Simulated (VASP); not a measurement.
# SnSe2 (P-3m1) in VASP: single point with HSE06

Aim: the single point of SnSe2 with HSE06.

Everything below comes from runs of VASP 6.6.1. Logs are shortened: lines on timing, memory, paths and dates and some standing lists are left out, and cuts for length are marked.

## Step 1: The cell of the first run

Symmetry: P-3m1, No. 164, trigonal system. The conventional cell has a = 3.825 Å, b = 3.825 Å, c = 6.227 Å, α = 90.00°, β = 90.00°, γ = 120.00°. Within 3.6 Å of Sn (site symmetry -3m) lie 6 Se at 2.71 Å. Within 3.6 Å of Se (site symmetry 3m) lie 3 Sn at 2.71 Å.

## Step 2: Single point, HSE06

The input, POSCAR:

```
SnSe2
1.0
    3.8251638404      0.0000000000      0.0000000000
   -1.9125819202      3.3126890594      0.0000000000
    0.0000000000      0.0000000000      6.2270561301
Sn Se
1 2
Direct
    0.0000000000      0.0000000000      0.0000000000
    0.3333333333      0.6666666667      0.2530760434
    0.6666666667      0.3333333333      0.7469239566
```

The input, INCAR.step1:

```
SYSTEM = SnSe2
PREC = Accurate
ENCUT = 520
EDIFF = 1E-5
ISMEAR = 0
SIGMA = 0.01
LREAL = .FALSE.
LASPH = .TRUE.
NELM = 80
ALGO = Normal
ISIF = 2
LWAVE = .TRUE.
NBANDS = 20
GGA = PE
```

The input, INCAR.step2:

```
SYSTEM = SnSe2
PREC = Accurate
ENCUT = 520
EDIFF = 1E-6
ISMEAR = 0
SIGMA = 0.01
LREAL = .FALSE.
LASPH = .TRUE.
NELM = 80
ALGO = Normal
ISIF = 2
LWAVE = .FALSE.
LCHARG = .TRUE.
GGA = PE
LHFCALC = .TRUE.
HFSCREEN = 0.2079
PRECFOCK = Normal
LELF = .TRUE.
LVHAR = .TRUE.
NBANDS = 20
ISTART = 1
```

The input, KPOINTS:

```
Automatic mesh
0
G
  6 6 2
  0 0 0
```

Potentials or basis: VASP PAW PBE potentials, release 64 (Sn_d, Se).

Started as:

```sh
$ cat potpaw_PBE.64/Sn_d/POTCAR potpaw_PBE.64/Se/POTCAR > POTCAR
$ cp INCAR.step1 INCAR
$ mpirun -np 1 vasp_std > vasp.out
$ cp INCAR.step2 INCAR
$ mpirun -np 1 vasp_std > vasp.out
```

OUTCAR:

```text
SYSTEM = SnSe2
   PREC = Accurate
   ENCUT = 520
   EDIFF = 1E-6
   ISMEAR = 0
   LREAL = .FALSE.
   LASPH = .TRUE.
   NELM = 80
   ISIF = 2
   GGA = PE
   LHFCALC = .TRUE.
   HFSCREEN = 0.2079
   PRECFOCK = Normal
   ISTART = 1

 ion  position               nearest neighbor table
   1  0.000  0.000  0.000-   2 2.71   3 2.71   2 2.71   3 2.71   3 2.71   2 2.71
   2  0.333  0.667  0.253-   1 2.71   1 2.71   1 2.71
   3  0.667  0.333  0.747-   1 2.71   1 2.71   1 2.71

  LATTYP: Found a hexagonal cell.
 ALAT       =     3.8251638404
 C/A-ratio  =     1.6279188003

  Lattice vectors:

 A1 = (   3.8251638404,   0.0000000000,   0.0000000000)
 A2 = (  -1.9125819202,   3.3126890594,   0.0000000000)
 A3 = (   0.0000000000,   0.0000000000,   6.2270561301)

Analysis of symmetry for initial positions (statically):
=====================================================================
 Subroutine PRICEL returns:
 Original cell was already a primitive cell.

 Routine SETGRP: Setting up the symmetry group for a
 hexagonal supercell.

 Subroutine GETGRP returns: Found 12 space group operations
 (whereof 12 operations were pure point group operations)
 out of a pool of 24 trial point group operations.

The static configuration has the point symmetry D_3d.

Analysis of symmetry for dynamics (positions and initial velocities):
=====================================================================
 Subroutine PRICEL returns:
 Original cell was already a primitive cell.

 Routine SETGRP: Setting up the symmetry group for a
 hexagonal supercell.

 Subroutine GETGRP returns: Found 12 space group operations
 (whereof 12 operations were pure point group operations)
 out of a pool of 24 trial point group operations.

The dynamic configuration has the point symmetry D_3d.

 Subroutine INISYM returns: Found 12 space group operations
 (whereof 12 operations are pure point group operations),
 and found     1 'primitive' translations

----------------------------------------------------------------------------------------

                                     Primitive cell

  volume of cell :      78.9066

  direct lattice vectors                    reciprocal lattice vectors
     3.825163840  0.000000000  0.000000000     0.261426711  0.150934782  0.000000000
    -1.912581920  3.312689059  0.000000000     0.000000000  0.301869563  0.000000000
     0.000000000  0.000000000  6.227056130     0.000000000  0.000000000  0.160589527

  length of vectors
     3.825163840  3.825163840  6.227056130     0.301869563  0.301869563  0.160589527

  position of ions in fractional coordinates (direct lattice)
     0.000000000  0.000000000  0.000000000
     0.333333333  0.666666667  0.253076043
     0.666666667  0.333333333  0.746923957

  ion indices of the primitive-cell ions
   primitive index   ion index
                 1           1
                 2           2
                 3           3

----------------------------------------------------------------------------------------

 KPOINTS: Automatic mesh

Automatic generation of k-mesh.
 Grid dimensions read from file:
 generate k-points for:    6    6    2

 Generating k-lattice:

  Cartesian coordinates                     Fractional coordinates (reciprocal lattice)
     0.043571118  0.025155797  0.000000000     0.166666667  0.000000000  0.000000000
     0.000000000  0.050311594  0.000000000     0.000000000  0.166666667  0.000000000
     0.000000000  0.000000000  0.080294764     0.000000000  0.000000000  0.500000000

  Length of vectors
     0.050311594  0.050311594  0.080294764

  Shift w.r.t. Gamma in fractional coordinates (k-lattice)
     0.000000000  0.000000000  0.000000000

 Subroutine IBZKPT returns following result:
 ===========================================

 Found     14 irreducible k-points:

 Following reciprocal coordinates:
            Coordinates               Weight
  0.000000  0.000000  0.000000      1.000000
  0.166667  0.000000  0.000000      6.000000
  0.333333 -0.000000  0.000000      6.000000
  0.500000  0.000000  0.000000      3.000000
  0.166667  0.166667  0.000000      6.000000
  0.333333  0.166667  0.000000     12.000000
  0.333333  0.333333  0.000000      2.000000
  0.000000  0.000000  0.500000      1.000000
  0.166667  0.000000  0.500000      6.000000
  0.333333 -0.000000  0.500000      6.000000
  0.500000  0.000000  0.500000      3.000000
  0.166667  0.166667  0.500000      6.000000
  0.333333  0.166667  0.500000     12.000000
  0.333333  0.333333  0.500000      2.000000
   k-points           NKPTS =     14   k-points in BZ     NKDIM =     72   number of bands    NBANDS=     20
   number of dos      NEDOS =    301   number of ions     NIONS =      3
   total plane-waves  NPLWV =  37632
   dimension x,y,z NGX =    28 NGY =   28 NGZ =   48
   dimension x,y,z NGXF=    56 NGYF=   56 NGZF=   96
   ions per type =               1   2
   NGX,Y,Z   is equivalent  to a cutoff of  12.17, 12.17, 12.81 a.u.
   NGXF,Y,Z  is equivalent  to a cutoff of  24.34, 24.34, 25.63 a.u.
 SYSTEM =  SnSe2
   PREC   = accura    normal or accurate (medium, high low for compatibility)
   ISTART =      1    job   : 0-new  1-cont  2-samecut
   ICHARG =      0    charge: 1-file 2-atom 10-const
   ISPIN  =      1    spin polarized calculation?
   LNONCOLLINEAR =      F non collinear calculations
   LSORBIT =      F    spin-orbit coupling
   LASPH  =      T    aspherical Exc in radial PAW
   ENCUT  =  520.0 eV  38.22 Ry    6.18 a.u.   7.11  7.11 11.58*2*pi/ulx,y,z
   NELM   =     80;   NELMIN=  2; NELMDL=  0     # of ELM steps
   EDIFF  = 0.1E-05   stopping-criterion for ELM
   LREAL  =      F    real-space projection
   EDIFFG = 0.1E-04   stopping-criterion for IOM
   NSW    =      0    number of steps for IOM
   IBRION =     -1    ionic relax: 0-MD 1-quasi-New 2-CG
   NFREE  =      0    steps in history (QN), initial steepest desc. (CG)
   ISIF   =      2    stress and relaxation
   ISYM   =      3    0-nonsym 1-usesym 2-fastsym
   POTIM  = 0.5000    time-step for ionic-motion
   TEBEG  =    0.0;   TEEND  =   0.0 temperature during run
   PSTRESS=    0.0 pullay stress
   NELECT =      26.0000    total number of electrons
   NUPDOWN=      -1.0000    fix difference up-down
   EMIN   =  10.00;   EMAX   =-10.00  energy-range for DOS
   EFERMI =   0.00;   METHOD = LEGACY
   ISMEAR =     0;   SIGMA  =   0.01  broadening in eV -4-tet -1-fermi 0-gaus
   EFERMI_NEDOS =   21; number of points for ismear=-14 and -15
   IALGO  =     38    algorithm
   IMIX   =      1    mixing-type and parameters
     AMIX     =   0.40;   BMIX     =  1.00
     AMIX_MAG =   1.60;   BMIX_MAG =  1.00
  volume/ion in A,a.u.               =      26.30       177.50
  Fermi-wavevector in a.u.,A,eV,Ry     =   1.130737  2.136782 17.395936  1.278565
  Thomas-Fermi vector in A             =   2.267434
   LORBIT       =      0    0 simple, 1 ext, 2 COOP (PROOUT), +10 PAW based schemes
   GGA     = PE    functional components
   LHFCALC =     T    Hartree Fock is set to
   PRECFOCK=normal    Normal, Fast or Accurate (Low or Medium for compatibility)
   ENCUT4O =  -1.0   cutoff for four orbital integrals eV
   NKREDX  =     1    reduce k-point grid by
   NKREDY  =     1    reduce k-point grid by
   NKREDZ  =     1    reduce k-point grid by
   AEXX    =    0.2500 exact exchange contribution
   HFSCREEN=    0.2079 screening length (either q_TF or 0.3 A-1)
   HFSCREENC=   0.2079 screening length for correlation (either q_TF or 0.3 A-1)
   ENCUTFOCK=  -1.0 apply spherical cutoff to Coloumb kernel
   IVDW    =     0    specifies the selected vdW correction
   LEPSILON=     F    determine dielectric tensor
   LRPA    =     F    only Hartree local field effects (RPA)
 non-spin polarized calculation
 Gauss-broadening in eV      SIGMA  =   0.01
  energy-cutoff  :      520.00
  volume of cell :       78.91
 maximum number of plane-waves:      2148
  NGX = 24; NGY = 24; NGZ = 36

 number of electron      26.0000000 magnetization

 Free energy of the ion-electron system (eV)
  ---------------------------------------------------
  ext. energy  EPLUGINS =         0.00000000
  ---------------------------------------------------
  free energy    TOTEN  =       -14.54692202 eV

  energy without entropy =      -14.54692202  energy(sigma->0) =      -14.54692202

 E-fermi :   3.4433     XC(G=0):  -7.7974

 val. band max:        3.3600653432   @ k =   0.1667   0.0000   0.0000
 cond. band min:       4.7851956522   @ k =   0.5000   0.0000   0.5000
 fundamental gap:      1.4251303090
 Fermi energy:         3.4433216267

 k-point     1 :       0.0000    0.0000    0.0000
  band No.  band energies     occupation
      1     -19.8903      2.00000
      2     -19.8903      2.00000
      3     -19.8374      2.00000
      4     -19.8273      2.00000
      5     -19.8273      2.00000
      6     -11.6875      2.00000
[... 12 lines left out ...]
     19      13.3887      0.00000
     20      13.3887      0.00000

 k-point     2 :       0.1667    0.0000    0.0000
  band No.  band energies     occupation
      1     -19.9037      2.00000
      2     -19.8831      2.00000
      3     -19.8343      2.00000
      4     -19.8281      2.00000
      5     -19.8243      2.00000
      6     -11.3946      2.00000
[... 12 lines left out ...]
     19      12.6183      0.00000
     20      13.6904      0.00000

 k-point     3 :       0.3333   -0.0000    0.0000
  band No.  band energies     occupation
      1     -19.9328      2.00000
      2     -19.8743      2.00000
      3     -19.8434      2.00000
      4     -19.8124      2.00000
      5     -19.8118      2.00000
      6     -10.6165      2.00000
[... 12 lines left out ...]
     19      13.4536      0.00000
     20      14.2229      0.00000

 k-point     4 :       0.5000    0.0000    0.0000
  band No.  band energies     occupation
      1     -19.9478      2.00000
      2     -19.8725      2.00000
      3     -19.8478      2.00000
      4     -19.8038      2.00000
      5     -19.8033      2.00000
      6      -9.9485      2.00000
[... 199 lines left out ...]
 k-point    13 :       0.3333    0.1667    0.5000
  band No.  band energies     occupation
      1     -19.9339      2.00000
      2     -19.8846      2.00000
      3     -19.8394      2.00000
      4     -19.8146      2.00000
      5     -19.8033      2.00000
      6      -9.9049      2.00000
[... 12 lines left out ...]
     19      12.7642      0.00000
     20      14.2061      0.00000

 k-point    14 :       0.3333    0.3333    0.5000
  band No.  band energies     occupation
      1     -19.9115      2.00000
      2     -19.9115      2.00000
      3     -19.8235      2.00000
      4     -19.8235      2.00000
      5     -19.8065      2.00000
      6      -9.4625      2.00000
[... 12 lines left out ...]
     19      13.5742      0.00000
     20      13.5838      0.00000

------------------------ aborting loop because EDIFF is reached ----------------------------------------

  FORCE on cell =-STRESS in cart. coord.  units (eV):
  Direction    XX          YY          ZZ          XY          YZ          ZX
  --------------------------------------------------------------------------------------
  -------------------------------------------------------------------------------------
  Total        0.0178683      0.0178683     -0.1055863     -0.0000000      0.0000000     -0.0000000
  in kB        0.3628113      0.3628113     -2.1439001     -0.0000000      0.0000000     -0.0000000
  external PRESSURE =      -0.4727592 kB  Pullay stress =       0.0000000 kB

 VOLUME and BASIS-vectors are now :
 -----------------------------------------------------------------------------
  energy-cutoff  :      520.00
  volume of cell :       78.91
      direct lattice vectors                 reciprocal lattice vectors
     3.825163840  0.000000000  0.000000000     0.261426711  0.150934782  0.000000000
    -1.912581920  3.312689059  0.000000000     0.000000000  0.301869563  0.000000000
     0.000000000  0.000000000  6.227056130     0.000000000  0.000000000  0.160589527

 POSITION                                       TOTAL-FORCE (eV/Angst)
 -----------------------------------------------------------------------------------
      0.00000      0.00000      0.00000         0.000000      0.000000     -0.000000
     -0.00000      2.20846      1.57592         0.000000      0.000000     -0.230745
      1.91258      1.10423      4.65114        -0.000000      0.000000      0.230745
 -----------------------------------------------------------------------------------
    total drift:                               -0.000000      0.000000      0.000001

  FREE ENERGIE OF THE ION-ELECTRON SYSTEM (eV)
  ---------------------------------------------------
  free  energy   TOTEN  =       -14.5469220206 eV

  energy  without entropy=      -14.5469220206  energy(sigma->0) =      -14.54692202
```

It took 47 min on 1 thread of AMD EPYC (Zen 3), shared host; peak memory 0.3 GiB.

Results:

* Free energy: -14.5469 eV
* Pressure: 0.0 GPa
* Largest force: 0.231 eV/Å
* Band gap on the k mesh: 1.43 eV (least direct gap 1.92 eV)

Forces in eV/Å, atoms in the order of the input:
```
Sn   0.000  0.000  0.000
Se   0.000  0.000 -0.231
Se   0.000  0.000  0.231
```

Caveat: the k points lie up to 0.50 Å⁻¹ apart; the PAW data sets were made with another functional, which shifts forces and pressure a little; spin-orbit coupling is left out, which moves the levels of the heavy elements; this functional lacks dispersion, which binds layers or chains, so the pressure and a relaxed spacing across them are unreliable.
